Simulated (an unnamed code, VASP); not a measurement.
**One calculation of P, two programs**

The input INCAR:

```
PREC = Accurate
ENCUT = 600
EDIFF = 1E-6
ISMEAR = 0
SIGMA = 0.1
LREAL = False
LASPH = True
NELM = 60
ALGO = Normal
ISIF = 3
LWAVE = False
LCHARG = False
GGA = PS
IBRION = 2
NSW = 90
EDIFFG = -0.04
```

File KPOINTS:

```
regular mesh
0
Gamma
  6 6 6
```

File POSCAR:

```
P
1.0
    3.2572956256      0.0000000000      0.0000000000
   -1.6286478128      2.8209007594      0.0000000000
    0.0000000000      0.0000000000      3.0435356002
P
1
Direct
    0.0000000000      0.0000000000      0.0000000000
```

Input for the unnamed code:

```yaml
crystal:
  lattice:
    - [3.2572956256, 0.0, 0.0]
    - [-1.6286478128, 2.8209007594, 0.0]
    - [0.0, 0.0, 3.0435356002]
  atoms:
    - { symbol: P, position: [0.0, 0.0, 0.0] }
basis:
  ecutwfc: 420
kpoints:
  mp_grid: { grid: [6, 6, 6] }
hamiltonian:
  xc: pbesol
scf:
  occupations: { method: gaussian, width: 0.1 }
  lower_state_search: "off"
output:
  forces: true
  stress: true
  eigenvalues: true
relax:
  adjacent_minimum: "off"
  f_tol: 0.04
  max_steps: 70
  cell: { stress_tol: 0.4 }
```

Alike in both runs: task relaxation of cell and atoms; functional PBEsol; k mesh 6 × 6 × 6; occupations gaussian, width 0.1 eV; no spin polarisation.

```csv
,VASP,unnamed code
version,VASP 6.6.1,unnamed code
potentials or method,"VASP PAW PBE potentials, release 64 (P), cutoff 600 eV","scalar-relativistic, plane waves, PAW"
valence electrons in the cell,5,5
```

VASP gave:

| Quantity | Value |
| --- | --- |
| gap on the k mesh at the Fermi level, each at its own relaxed structure (eV) | none |
| relaxed volume (Å³/atom) | 14.07 |
| relaxed cell length with the largest relative difference (Å) | 2.467 |

Question: Estimate the unnamed code's values.

Answer: gap on the k mesh at the Fermi level, each at its own relaxed structure (eV): none; relaxed volume (Å³/atom): 14.04; relaxed cell length with the largest relative difference (Å): 2.465.

VASP's potentials were made for PBE, not for PBEsol. A gap of «none» marks a metal or a gap that the smearing closes.

The k mesh is coarse, so the values compare programs but aren't converged. Noted on VASP's run: the volume moved by over 15 %.
